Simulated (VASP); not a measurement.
Ga3Sb, 4 atoms in the cell. The typed cell holds 4 atoms: a = 5.655 Å, b = 5.655 Å, c = 5.655 Å, α = 135.12°, β = 135.12°, γ = 65.35°.  This cell differs from its parent crystal: atoms moved at random.

* Program: VASP 6.6.1
* Task: single point
* Functional: PBEsol
* Potentials or basis: VASP PAW PBE potentials, release 64 (Sb, Ga_d)
* Cutoff: 520 eV
* k mesh: 9 × 9 × 9
* Occupations: fermi-dirac, width 0.05 eV
* Spin: no spin polarisation
* Dipole correction: no
* Further INCAR settings: ALGO = Fast; EDIFF = 1e-06; NBANDS = 30

Potentials or basis: VASP PAW PBE potentials, release 64 (Sb, Ga_d).

The run is started by

```sh
$ cat potpaw_PBE.64/Sb/POTCAR potpaw_PBE.64/Ga_d/POTCAR > POTCAR
$ mpirun -np 1 vasp_std > vasp.out
```

Hardware: 1 thread of Intel(R) Xeon(R) 6975P-C (Granite Rapids), with other jobs on the host.

Q: How long does it take, and how much memory?

A: It took 16 min on 1 thread of Intel(R) Xeon(R) 6975P-C (Granite Rapids), on a shared host, peak memory 0.87 GiB. Counts: scf iterations 13, k points 365.
